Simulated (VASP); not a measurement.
# PaSb (Pm-3m) in VASP: further runs, part 2 of 2

VASP 6.6.1. Earlier steps stand in the parts before.

## 3. Single point, PBE+U, collinear spin

INCAR

```
SYSTEM = PaSb
PREC = Accurate
ENCUT = 520
EDIFF = 1E-6
ISMEAR = 0
SIGMA = 0.05
LREAL = .False.
LASPH = .True.
NELM = 150
ALGO = Normal
ISIF = 2
LWAVE = .False.
LCHARG = .False.
ISPIN = 2
MAGMOM = 2 -2 0 0
LORBIT = 11
LMAXMIX = 6
LDAU = .True.
LDAUTYPE = 2
LDAUL = 3 -1
LDAUU = 3 0
LDAUJ = 0 0
LDAUPRINT = 1
GGA = PE
NBANDS = 30
```

KPOINTS

```
regular mesh
0
Gamma
  10 10 5
  0 0 0
```

POSCAR

```
PaSb
1.0
    3.8188329541      0.0000000000      3.8188329541
    0.0000000000      3.8188329541      3.8188329541
    0.0000000000      0.0000000000      7.6376659082
Pa Sb
2 2
Direct
    0.0000000000      0.0000000000      0.0000000000
    0.0000000000      0.0000000000      0.5000000000
    0.5000000000      0.5000000000      0.7500000000
    0.5000000000      0.5000000000      0.2500000000
```

Potentials or basis: VASP PAW PBE potentials, release 64 (Pa, Sb).

Started as:

```console
$ cat potpaw_PBE.64/Pa/POTCAR potpaw_PBE.64/Sb/POTCAR > POTCAR
$ mpirun -np 1 vasp_std > vasp.out
```

OUTCAR:

```text
SYSTEM = PaSb
   PREC = Accurate
   ENCUT = 520
   EDIFF = 1E-6
   ISMEAR = 0
   LREAL = .False.
   LASPH = .True.
   NELM = 150
   ISIF = 2
   ISPIN = 2
   LORBIT = 11
   GGA = PE

 ion  position               nearest neighbor table
   1  0.000  0.000  0.000-   3 3.31   4 3.31   3 3.31   4 3.31   3 3.31   4 3.31   3 3.31   4 3.31

   2  0.000  0.000  0.500-   4 3.31   3 3.31   3 3.31   4 3.31   3 3.31   4 3.31   4 3.31   3 3.31

   3  0.500  0.500  0.750-   2 3.31   1 3.31   1 3.31   2 3.31   1 3.31   2 3.31   2 3.31   1 3.31

   4  0.500  0.500  0.250-   1 3.31   2 3.31   1 3.31   2 3.31   1 3.31   2 3.31   1 3.31   2 3.31

  LATTYP: Found a face centered cubic cell.
 ALAT       =     7.6376659082

  Lattice vectors:

 A1 = (   3.8188329541,  -3.8188329541,   0.0000000000)
 A2 = (   3.8188329541,   0.0000000000,   3.8188329541)
 A3 = (   0.0000000000,  -3.8188329541,   3.8188329541)

Analysis of symmetry for initial positions (statically):
=====================================================================
 Subroutine PRICEL returns following result:

  LATTYP: Found a simple cubic cell.
 ALAT       =     3.8188329541
[... 12 lines left out ...]
 Subroutine GETGRP returns: Found 48 space group operations
 (whereof 48 operations were pure point group operations)
 out of a pool of 48 trial point group operations.

The static configuration has the point symmetry O_h .

Analysis of symmetry for dynamics (positions and initial velocities):
=====================================================================
 Subroutine PRICEL returns following result:

[... 267 lines left out ...]

 number of electron      36.0000000 magnetization       0.0000000

 Free energy of the ion-electron system (eV)
  ---------------------------------------------------
  ext. energy  EPLUGINS =         0.00000000
  ---------------------------------------------------
  free energy    TOTEN  =       -25.91012394 eV

  energy without entropy =      -25.90638020  energy(sigma->0) =      -25.90825207

 E-fermi :  10.0263     XC(G=0): -10.8992

 val. band max:       10.0029775494   @ k =   0.5000   0.0000   0.4000
 cond. band min:      10.0526301321   @ k =   0.0000   0.0000   0.4000
 fundamental gap:      0.0496525827
 Fermi energy:        10.0262829306

 spin component 1

 k-point     1 :       0.0000    0.0000    0.0000
  band No.  band energies     occupation
      1     -33.4856      1.00000
      2     -33.3017      1.00000
      3      -9.7598      1.00000
      4      -9.7598      1.00000
      5      -9.7598      1.00000
      6      -9.3306      1.00000
[... 1577 lines left out ...]
     29      11.2351      0.00000
     30      11.3649      0.00000

 [... further k-points ...]

------------------------ aborting loop because EDIFF is reached ----------------------------------------

  FORCE on cell =-STRESS in cart. coord.  units (eV):
  Direction    XX          YY          ZZ          XY          YZ          ZX
  --------------------------------------------------------------------------------------
  -------------------------------------------------------------------------------------
  Total       -4.6938800     -4.6938800     -4.6938800      0.0000000      0.0000000      0.0000000
  in kB      -67.5181581    -67.5181581    -67.5181581      0.0000000      0.0000000      0.0000000
  external PRESSURE =     -67.5181581 kB  Pullay stress =       0.0000000 kB

 VOLUME and BASIS-vectors are now :
 -----------------------------------------------------------------------------
  energy-cutoff  :      520.00
  volume of cell :      111.38
      direct lattice vectors                 reciprocal lattice vectors
     3.818832954  0.000000000  3.818832954     0.261860105  0.000000000  0.000000000
     0.000000000  3.818832954  3.818832954     0.000000000  0.261860105  0.000000000
     0.000000000  0.000000000  7.637665908    -0.130930053 -0.130930053  0.130930053

 POSITION                                       TOTAL-FORCE (eV/Angst)
 -----------------------------------------------------------------------------------
      0.00000      0.00000      0.00000        -0.000000      0.000000      0.000000
      0.00000      0.00000      3.81883        -0.000000      0.000000      0.000000
      1.90942      1.90942      9.54708         0.000000     -0.000000     -0.000000
      1.90942      1.90942      5.72825         0.000000     -0.000000      0.000000
 -----------------------------------------------------------------------------------
    total drift:                                0.000000      0.000000      0.000000

  FREE ENERGIE OF THE ION-ELECTRON SYSTEM (eV)
  ---------------------------------------------------
  free  energy   TOTEN  =       -25.9101239391 eV

  energy  without entropy=      -25.9063801987  energy(sigma->0) =      -25.90825207

 total charge

# of ion       s       p       d       f       tot
--------------------------------------------------
    1        2.167   5.863   1.429   0.895  10.354
    2        2.167   5.863   1.429   0.895  10.354
    3        1.112   1.337   0.034   0.000   2.482
    4        1.112   1.337   0.034   0.000   2.482
--------------------------------------------------
tot          6.559  14.399   2.925   1.791  25.673

 magnetization (x)

# of ion       s       p       d       f       tot
--------------------------------------------------
    1        0.006   0.008  -0.003   0.275   0.285
    2       -0.006  -0.008   0.003  -0.275  -0.285
    3        0.000   0.000   0.000   0.000   0.000
    4        0.000   0.000   0.000   0.000   0.000
--------------------------------------------------
tot          0.000   0.000   0.000   0.000   0.000
```

OSZICAR:

```text
N       E                     dE             d eps       ncg     rms          rms(c)
DAV:   1     0.378399127901E+03    0.37840E+03   -0.13477E+04  3360   0.114E+03
DAV:   2     0.342654711771E+02   -0.34413E+03   -0.33329E+03  4056   0.299E+02
DAV:   3    -0.199664087686E+02   -0.54232E+02   -0.51638E+02  4954   0.113E+02
DAV:   4    -0.259023149774E+02   -0.59359E+01   -0.58311E+01  6344   0.391E+01
[... 20 lines left out ...]
DAV:  25    -0.259102933047E+02   -0.24366E-03   -0.38498E-03  6698   0.221E-01    0.133E-01
DAV:  26    -0.259101466426E+02    0.14666E-03   -0.14140E-03  6140   0.157E-01    0.151E-01
DAV:  27    -0.259101236568E+02    0.22986E-04   -0.86675E-05  6606   0.377E-02    0.131E-01
DAV:  28    -0.259101239391E+02   -0.28235E-06   -0.16367E-06  3790   0.813E-03
   1 F= -.25910124E+02 E0= -.25908252E+02  d E =-.374374E-02  mag=    -0.0000
```

Run time: 13 min. Hardware: 1 thread of Intel Xeon Platinum 8259CL at 2.50GHz (Skylake/Cascade Lake), shared host; peak memory 0.46 GiB.

Results:

```yaml
Free_energy: -25.9101 eV
Pressure: -6.8 GPa
Band_gap_on_the_k_mesh: 0.05 eV
Net_moment: 0.00 μB per cell
Site_moments: Pa +0.28, -0.28; Sb +0.00 μB
Valence_electrons_inside_the_program's_atomic_spheres: Pa 10.35; Sb 2.48
```

Eigenvalues of the final occupation matrices:
```
    site  spin  trace                         eigenvalues
site 1 f     1   0.59  0.02 0.02 0.02 0.10 0.10 0.10 0.22
site 1 f     2   0.31  0.02 0.02 0.02 0.05 0.05 0.05 0.11
site 2 f     1   0.31  0.02 0.02 0.02 0.05 0.05 0.05 0.11
site 2 f     2   0.59  0.02 0.02 0.02 0.10 0.10 0.10 0.22
```

Caveat: the cell stands under tension; spin-orbit coupling is left out, which moves the levels of the heavy elements; the U is typed as a test and isn't derived for this compound.

## 4. Single point, PBE+U, collinear spin

INCAR

```
PREC = Accurate ; ENCUT = 520
EDIFF = 1E-7 ; ISMEAR = 0
SIGMA = 0.05 ; LREAL = F
LASPH = T ; NELM = 150
ALGO = Normal ; ISIF = 2
LWAVE = F ; LCHARG = F
ISPIN = 2 ; MAGMOM = 2 -2 0 0
LORBIT = 11 ; LMAXMIX = 6
LDAU = T ; LDAUTYPE = 2
LDAUL = 3 -1 ; LDAUU = 3 0
LDAUJ = 0 0 ; LDAUPRINT = 1
GGA = PE ; NBANDS = 30
```

KPOINTS

```
regular mesh
0
Gamma
  4 4 2
```

POSCAR

```
PaSb
1.0
    3.8188329541      0.0000000000      0.0000000000
    0.0000000000      3.8188329541      0.0000000000
    0.0000000000      0.0000000000      7.6376659082
Pa Sb
2 2
Direct
    0.0000000000      0.0000000000      0.0000000000
    0.0000000000      0.0000000000      0.5000000000
    0.5000000000      0.5000000000      0.2500000000
    0.5000000000      0.5000000000      0.7500000000
```

Started as:

```console
$ cat potpaw_PBE.64/Pa/POTCAR potpaw_PBE.64/Sb/POTCAR > POTCAR
$ mpirun -np 1 vasp_std > vasp.out
```

It took 7.7 min on 1 thread of Intel Xeon Platinum 8259CL at 2.50GHz (Skylake/Cascade Lake), shared host; peak memory 0.29 GiB.

It converged, with:

- Free energy: -25.7047 eV
- Pressure: -4.8 GPa
- Band gap on the k mesh: zero (filled and empty bands overlap)
- Net moment: 0.00 μB per cell
- Site moments: Pa +0.88, -0.88; Sb +0.00 μB
- Valence electrons inside the program's atomic spheres: Pa 10.38; Sb 2.50

Stress tensor (GPa, compression positive):
```
-4.72  0.00  0.00
 0.00 -4.72  0.00
 0.00  0.00 -5.10
```

Levels at points of the mesh, in eV from the Fermi level:
Spin up:
```csv
k point,band 14,band 15,band 16,band 17,band 18,band 19,band 20,band 21,band 22,band 23
"(0.00, 0.00, 0.00)",-1.37,-1.37,-0.74,-0.59,-0.50,-0.50,0.45,0.63,0.67,0.96
"(0.50, 0.00, 0.00)",-1.56,-1.38,-1.37,-0.80,-0.43,0.21,0.27,0.48,0.75,0.98
"(0.50, 0.50, 0.00)",-2.61,-2.61,-1.51,-0.42,0.30,0.30,0.43,1.26,1.26,1.37
"(0.00, 0.00, 0.50)",-1.02,-0.95,-0.95,-0.84,-0.84,-0.34,0.23,0.63,0.73,0.83
"(0.50, 0.00, 0.50)",-2.22,-0.95,-0.94,-0.57,-0.19,0.11,0.21,0.71,0.77,1.02
"(0.50, 0.50, 0.50)",-3.73,-2.63,-2.60,-0.15,0.14,0.31,0.31,1.23,1.28,1.40
```
Spin down:
```tsv
k point	band 15	band 16	band 17	band 18	band 19	band 20	band 21	band 22
(0.00, 0.00, 0.00)	-1.37	-0.74	-0.59	-0.50	-0.50	0.45	0.63	0.67
(0.50, 0.00, 0.00)	-1.38	-1.37	-0.80	-0.43	0.21	0.27	0.48	0.75
(0.50, 0.50, 0.00)	-2.61	-1.51	-0.42	0.30	0.30	0.43	1.26	1.26
(0.00, 0.00, 0.50)	-0.95	-0.95	-0.84	-0.84	-0.34	0.23	0.63	0.73
(0.50, 0.00, 0.50)	-0.95	-0.94	-0.57	-0.19	0.11	0.21	0.71	0.77
(0.50, 0.50, 0.50)	-2.63	-2.60	-0.15	0.14	0.31	0.31	1.23	1.28
```

Eigenvalues of the final occupation matrices:
```
    site  spin  trace                         eigenvalues
site 1 f     1   0.87  0.02 0.02 0.02 0.17 0.20 0.20 0.26
site 1 f     2   0.17  0.01 0.01 0.01 0.01 0.02 0.02 0.08
site 2 f     1   0.17  0.01 0.01 0.01 0.01 0.02 0.02 0.08
site 2 f     2   0.87  0.02 0.02 0.02 0.17 0.20 0.20 0.26
```

Caveat: the k points lie up to 0.41 Å⁻¹ apart, too coarse for converged energies and pressures of a metal; spin-orbit coupling is left out, which moves the levels of the heavy elements; the U is typed as a test and isn't derived for this compound.

## 5. Overview

| cell | k mesh | gap on the mesh (eV) | pressure (GPa) | moment (μB) |
| --- | --- | --- | --- | --- |
| a = 3.844 Å, 2 atoms, atomic positions A | 10 × 10 × 10 | none | -8.6 | 0.00 |
| a = 5.401, b = 5.401, c = 7.638 Å, angles 45.0, 45.0, 60.0°, 4 atoms, atomic positions B | 10 × 10 × 5 | 0.05 | -6.8 | 0.00 |
| a = 3.819, b = 3.819, c = 7.638 Å, 4 atoms, atomic positions B | 4 × 4 × 2 | none | -4.8 | 0.00 |

Alike in all rows: task single point; level PBE+U; potentials or basis VASP PAW PBE potentials, release 64 (Pa, Sb); spin collinear; Pa f U = 3.0 eV; cutoff (eV) 520; smearing gaussian 0.05 eV.

Caveats: some runs use coarse meshes; spin-orbit coupling is left out, which moves the levels of the heavy elements; the U is typed as a test and isn't derived for this compound; the cell stands under tension (at least some runs).

Absolute energies hang on the potentials; compare differences alone.

The gap in the log of VASP goes by the Fermi energy; the results here count the filled bands.